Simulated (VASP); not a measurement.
# LiTlS2 (R3m) in VASP: further runs

Aim: see how the results for LiTlS2 move with the level of theory and the settings. Levels: r2SCAN, PBE. Tasks: single point.

Program: VASP 6.6.1. These are calculated values, not measurements. Logs are shortened: lines on timing, memory, paths and dates and some standing lists are left out, and cuts for length are marked.

**1. The cell of the first run**

The structure is trigonal, space group R3m (No. 160). The conventional cell has a = 3.864 Å, b = 3.864 Å, c = 19.083 Å, α = 90.00°, β = 90.00°, γ = 120.00°. Li (site symmetry 3m) has 4 S at 2.27 to 2.35 Å within 3.0 Å. Tl (site symmetry 3m) has 4 S at 2.37 to 2.55 Å within 3.1 Å. S (site symmetry 3m) has 3 Li at 2.27 Å and 1 Tl at 2.37 Å within 3.0 Å. S (site symmetry 3m) has 1 Li at 2.35 Å and 3 Tl at 2.55 Å within 3.1 Å.

**2. Single point, r2SCAN (strain -4.9%)**

POSCAR

```
LiTlS2
1.0
    1.9318696575      1.1153654667      6.3609136369
   -1.9318696575      1.1153654667      6.3609136369
    0.0000000000     -2.2307309337      6.3609136368
Li Tl S
1 1 2
Direct
    1.0098971633      0.0098971633      0.0098971633
    0.4888361869      0.4888361869      0.4888361869
    0.3643831883      0.3643831883      0.3643831883
    0.8868834615      0.8868834615      0.8868834615
```

INCAR.step1

```
SYSTEM = LiTlS2
PREC = Accurate ; ENCUT = 520
ISMEAR = 0 ; SIGMA = 0.01
LREAL = .FALSE. ; LASPH = .TRUE.
NELM = 100 ; NBANDS = 22
GGA = PE ; ALGO = Normal
EDIFF = 1E-4 ; LWAVE = .TRUE.
LCHARG = .FALSE.
```

INCAR.step2

```
SYSTEM = LiTlS2
PREC = Accurate ; ENCUT = 520
EDIFF = 1E-7 ; ISMEAR = 0
SIGMA = 0.01 ; LREAL = .FALSE.
LASPH = .TRUE. ; NELM = 100
ALGO = Normal ; ISIF = 2
LWAVE = .FALSE. ; LCHARG = .FALSE.
METAGGA = R2SCAN ; LMIXTAU = .TRUE.
NBANDS = 22 ; ISTART = 1
```

KPOINTS

```
Automatic mesh
0
G
  8 8 8
  0 0 0
```

Potentials or basis: VASP PAW PBE potentials, release 64 (Li_sv, Tl_d, S).

Launch:

```sh
cat potpaw_PBE.64/Li_sv/POTCAR potpaw_PBE.64/Tl_d/POTCAR potpaw_PBE.64/S/POTCAR > POTCAR
cp INCAR.step1 INCAR
mpirun -np 1 vasp_std > vasp.out
cp INCAR.step2 INCAR
mpirun -np 1 vasp_std > vasp.out
```

OUTCAR:

```text
SYSTEM = LiTlS2
   PREC = Accurate
   ENCUT = 520
   EDIFF = 1E-7
   ISMEAR = 0
   LREAL = .FALSE.
   LASPH = .TRUE.
   NELM = 100
   ISIF = 2
   METAGGA = R2SCAN
   ISTART = 1

 ion  position               nearest neighbor table
   1  0.010  0.010  0.010-   3 2.27   3 2.27   3 2.27   4 2.35
   2  0.489  0.489  0.489-   3 2.37   4 2.55   4 2.55   4 2.55
   3  0.364  0.364  0.364-   1 2.27   1 2.27   1 2.27   2 2.37
   4  0.887  0.887  0.887-   1 2.35   2 2.55   2 2.55   2 2.55

  LATTYP: Found a trigonal (rhomboedric) cell.
 ALAT       =     6.7407256875
 COS(alpha) =     0.8357246767

  Lattice vectors:

 A1 = (   1.9318696575,   1.1153654667,   6.3609136369)
 A2 = (  -1.9318696575,   1.1153654667,   6.3609136369)
 A3 = (   0.0000000000,  -2.2307309337,   6.3609136368)

Analysis of symmetry for initial positions (statically):
=====================================================================
 Subroutine PRICEL returns:
 Original cell was already a primitive cell.

 Routine SETGRP: Setting up the symmetry group for a
 trigonal (rhombohedral) supercell.

 Subroutine GETGRP returns: Found  6 space group operations
 (whereof  6 operations were pure point group operations)
 out of a pool of 12 trial point group operations.

The static configuration has the point symmetry C_3v.

Analysis of symmetry for dynamics (positions and initial velocities):
=====================================================================
 Subroutine PRICEL returns:
 Original cell was already a primitive cell.

 Routine SETGRP: Setting up the symmetry group for a
 trigonal (rhombohedral) supercell.

 Subroutine GETGRP returns: Found  6 space group operations
 (whereof  6 operations were pure point group operations)
 out of a pool of 12 trial point group operations.

The dynamic configuration has the point symmetry C_3v.

 Subroutine INISYM returns: Found  6 space group operations
 (whereof  6 operations are pure point group operations),
 and found     1 'primitive' translations

----------------------------------------------------------------------------------------

                                     Primitive cell

  volume of cell :      82.2367

  direct lattice vectors                    reciprocal lattice vectors
     1.931869658  1.115365467  6.360913637     0.258816633  0.149427853  0.052403374
    -1.931869658  1.115365467  6.360913637    -0.258816633  0.149427853  0.052403374
[... 82 lines left out ...]
   ICHARG =      0    charge: 1-file 2-atom 10-const
   ISPIN  =      1    spin polarized calculation?
   LNONCOLLINEAR =      F non collinear calculations
   LSORBIT =      F    spin-orbit coupling
   LASPH  =      T    aspherical Exc in radial PAW
   ENCUT  =  520.0 eV  38.22 Ry    6.18 a.u.  12.53 12.53 12.53*2*pi/ulx,y,z
   NELM   =    100;   NELMIN=  2; NELMDL=  0     # of ELM steps
   EDIFF  = 0.1E-06   stopping-criterion for ELM
   LREAL  =      F    real-space projection
   EDIFFG = 0.1E-05   stopping-criterion for IOM
   NSW    =      0    number of steps for IOM
   IBRION =     -1    ionic relax: 0-MD 1-quasi-New 2-CG
   NFREE  =      0    steps in history (QN), initial steepest desc. (CG)
   ISIF   =      2    stress and relaxation
   ISYM   =      2    0-nonsym 1-usesym 2-fastsym
   POTIM  = 0.5000    time-step for ionic-motion
   TEBEG  =    0.0;   TEEND  =   0.0 temperature during run
   PSTRESS=    0.0 pullay stress
   NELECT =      28.0000    total number of electrons
   NUPDOWN=      -1.0000    fix difference up-down
   EMIN   =  10.00;   EMAX   =-10.00  energy-range for DOS
   EFERMI =   0.00;   METHOD = LEGACY
   ISMEAR =     0;   SIGMA  =   0.01  broadening in eV -4-tet -1-fermi 0-gaus
   EFERMI_NEDOS =   21; number of points for ismear=-14 and -15
   IALGO  =     38    algorithm
   IMIX   =      4    mixing-type and parameters
     AMIX     =   0.40;   BMIX     =  1.00
     AMIX_MAG =   1.60;   BMIX_MAG =  1.00
  volume/ion in A,a.u.               =      20.56       138.74
  Fermi-wavevector in a.u.,A,eV,Ry     =   1.143156  2.160252 17.780177  1.306806
  Thomas-Fermi vector in A             =   2.279852
   LORBIT       =      0    0 simple, 1 ext, 2 COOP (PROOUT), +10 PAW based schemes
   METAGGA = R2SCAN    functional components
   LHFCALC =     F    Hartree Fock is set to
   AEXX    =    0.0000 exact exchange contribution
   IVDW    =     0    specifies the selected vdW correction
   LEPSILON=     F    determine dielectric tensor
   LRPA    =     F    only Hartree local field effects (RPA)
 non-spin polarized calculation
 Gauss-broadening in eV      SIGMA  =   0.01
  energy-cutoff  :      520.00
  volume of cell :       82.24
 maximum number of plane-waves:      2235
   NGX = 25   NGY = 25   NGZ = 25

 number of electron      28.0000003 magnetization

 Free energy of the ion-electron system (eV)
  ---------------------------------------------------
  ext. energy  EPLUGINS =         0.00000000
  ---------------------------------------------------
  free energy    TOTEN  =       -74.12572300 eV

  energy without entropy =      -74.12572300  energy(sigma->0) =      -74.12572300

 E-fermi :   3.5795     XC(G=0):  -9.8403

 val. band max:        3.5392803590   @ k =   0.0000   0.0000   0.0000
 cond. band min:       4.3167946043   @ k =   0.0000   0.0000   0.0000
 fundamental gap:      0.7775142453
 Fermi energy:         3.5794997939

 k-point     1 :       0.0000    0.0000    0.0000
  band No.  band energies     occupation
      1     -41.4881      2.00000
      2     -10.5024      2.00000
      3      -9.3632      2.00000
      4      -8.1776      2.00000
      5      -8.1776      2.00000
      6      -7.8639      2.00000
[... 589 lines left out ...]
     21      13.0103      0.00000
     22      13.4681      0.00000

 [... further k-points ...]
[... 5 lines left out ...]
  --------------------------------------------------------------------------------------
  -------------------------------------------------------------------------------------
  Total        3.8627985      3.8627985      3.2784946      0.0000000      0.0000000      0.0000000
  in kB       75.2569955     75.2569955     63.8732913      0.0000000      0.0000000      0.0000000
  external PRESSURE =      71.4624274 kB  Pullay stress =       0.0000000 kB

 VOLUME and BASIS-vectors are now :
 -----------------------------------------------------------------------------
  energy-cutoff  :      520.00
  volume of cell :       82.24
      direct lattice vectors                 reciprocal lattice vectors
     1.931869658  1.115365467  6.360913637     0.258816633  0.149427853  0.052403374
    -1.931869658  1.115365467  6.360913637    -0.258816633  0.149427853  0.052403374
     0.000000000 -2.230730934  6.360913637     0.000000000 -0.298855705  0.052403374

 POSITION                                       TOTAL-FORCE (eV/Angst)
 -----------------------------------------------------------------------------------
      0.00000     -0.00000      0.18887         0.000000     -0.000000      0.016345
      0.00000     -0.00000      9.32833         0.000000      0.000000     -0.039247
      0.00000     -0.00000      6.95343         0.000000     -0.000000      0.015420
      0.00000     -0.00000     16.92417         0.000000     -0.000000      0.007481
 -----------------------------------------------------------------------------------
    total drift:                                0.000000     -0.000000      0.036321

  FREE ENERGIE OF THE ION-ELECTRON SYSTEM (eV)
  ---------------------------------------------------
  free  energy   TOTEN  =       -74.1257230036 eV

  energy  without entropy=      -74.1257230036  energy(sigma->0) =      -74.12572300
```

OUTCAR.step1:

```text
SYSTEM = LiTlS2
   PREC = Accurate
   ENCUT = 520
   ISMEAR = 0
   LREAL = .FALSE.
   LASPH = .TRUE.
[... 829 lines left out ...]
      0.00000     -0.00000      9.32833         0.000000      0.000000     -0.003517
      0.00000     -0.00000      6.95343         0.000000      0.000000     -0.202740
      0.00000     -0.00000     16.92417         0.000000     -0.000000      0.179536
 -----------------------------------------------------------------------------------
    total drift:                                0.000000     -0.000000      0.005239

  FREE ENERGIE OF THE ION-ELECTRON SYSTEM (eV)
  ---------------------------------------------------
  free  energy   TOTEN  =       -14.3084440129 eV

  energy  without entropy=      -14.3084440129  energy(sigma->0) =      -14.30844401
```

OSZICAR.step1:

```text
N       E                     dE             d eps       ncg     rms          rms(c)
DAV:   1     0.146210322570E+03    0.14621E+03   -0.12839E+04  2860   0.117E+03
DAV:   2    -0.631872663479E+01   -0.15253E+03   -0.14678E+03  3476   0.248E+02
DAV:   3    -0.153883127726E+02   -0.90696E+01   -0.90143E+01  4668   0.516E+01
DAV:   4    -0.157775061509E+02   -0.38919E+00   -0.38756E+00  4136   0.898E+00
DAV:   5    -0.157834289328E+02   -0.59228E-02   -0.59225E-02  4038   0.122E+00    0.122E+01
DAV:   6    -0.144644662674E+02    0.13190E+01   -0.30285E+00  3304   0.118E+01    0.942E+00
DAV:   7    -0.143221456759E+02    0.14232E+00   -0.10837E+00  3634   0.636E+00    0.396E+00
DAV:   8    -0.143082065375E+02    0.13939E-01   -0.16899E-01  3504   0.288E+00    0.866E-01
DAV:   9    -0.143081868382E+02    0.19699E-04   -0.15782E-02  3972   0.754E-01    0.305E-01
DAV:  10    -0.143082218873E+02   -0.35049E-04   -0.24144E-03  3812   0.360E-01    0.154E-01
DAV:  11    -0.143084301569E+02   -0.20827E-03   -0.82674E-04  3510   0.168E-01    0.553E-02
DAV:  12    -0.143084440129E+02   -0.13856E-04   -0.96150E-05  2480   0.595E-02
   1 F= -.14308444E+02 E0= -.14308444E+02  d E =-.544131E-32
```

It took 16 min on 1 thread of Intel Xeon Platinum 8488C (Sapphire Rapids), shared host; peak memory 0.45 GiB.

Results:

- Free energy: -74.1257 eV
- Largest force: 0.039 eV/Å
- Band gap on the k mesh: 0.78 eV, direct

Forces on the atoms (eV/Å):
```
Li   0.000  0.000  0.016
Tl   0.000  0.000 -0.039
S    0.000  0.000  0.015
S    0.000  0.000  0.007
```

Caveat: the cell differs from its parent crystal (strain -4.9%); the cutoff is under 1.25 times the usual one of these potentials, so pressure, stress and relaxed cells hold a basis-set (Pulay) error; the PAW data sets were made with another functional, which shifts forces and pressure a little; spin-orbit coupling is left out, which moves the levels of the heavy elements. A k mesh can miss the band edges.

**3. Single point, PBE (biaxial xy strain -3.1%)**

INCAR

```
ALGO = Normal ; EDIFF = 1E-6
ENCUT = 520 ; GGA = PE
ISIF = 2 ; ISMEAR = -1
LASPH = T ; LCHARG = F
LREAL = F ; LWAVE = F
NBANDS = 22 ; NELM = 100
PREC = Accurate ; SIGMA = 0.02
```

KPOINTS

```
k-points
0
Gamma
  8 8 8
```

POSCAR

```
LiTlS2
1.0
    1.9672050218      1.1357663489      6.6865485513
   -1.9672050218      1.1357663489      6.6865485513
    0.0000000000     -2.2715326978      6.6865485513
Li Tl S
1 1 2
Direct
    1.0083722697      0.0083722697      0.0083722697
    0.4884534195      0.4884534195      0.4884534195
    0.3689749946      0.3689749946      0.3689749946
    0.8841993162      0.8841993162      0.8841993162
```

Potentials or basis: VASP PAW PBE potentials, release 64 (Li_sv, Tl_d, S).

Launch:

```sh
cat potpaw_PBE.64/Li_sv/POTCAR potpaw_PBE.64/Tl_d/POTCAR potpaw_PBE.64/S/POTCAR > POTCAR
mpirun -np 1 vasp_std > vasp.out
```

It took 4.2 min on 1 thread of Intel Xeon Platinum 8488C (Sapphire Rapids), shared host; peak memory 0.45 GiB.

It converged, with:

- Free energy: -14.5529 eV
- Largest force: 0.188 eV/Å
- Band gap on the k mesh: 0.29 eV, direct

Forces in eV/Å, atoms in the order of the input:
```
Li   0.000  0.000  0.022
Tl   0.000  0.000  0.008
S    0.000  0.000 -0.188
S    0.000  0.000  0.159
```

Levels at points of the mesh, in eV from the valence-band top:
| k point | band 11 | band 12 | band 13 | band 14 | band 15 | band 16 | band 17 | band 18 |
| --- | --- | --- | --- | --- | --- | --- | --- | --- |
| (0.00, 0.00, 0.00) | -1.22 | -0.78 | 0.00 | 0.00 | 0.29 | 4.90 | 5.83 | 5.83 |
| (0.50, 0.00, 0.00) | -2.49 | -2.06 | -2.00 | -0.74 | 2.42 | 3.96 | 5.88 | 6.45 |
| (0.50, 0.50, 0.00) | -2.21 | -1.92 | -1.24 | -0.48 | 1.24 | 2.93 | 6.03 | 6.07 |
| (0.50, 0.50, 0.50) | -1.14 | -1.14 | -0.14 | -0.14 | 1.47 | 4.88 | 6.16 | 6.16 |

Caveat: the cell differs from its parent crystal (biaxial xy strain -3.1%); the cutoff is under 1.25 times the usual one of these potentials, so pressure, stress and relaxed cells hold a basis-set (Pulay) error; spin-orbit coupling is left out, which moves the levels of the heavy elements.

(Part 1 of 2 ends here.)
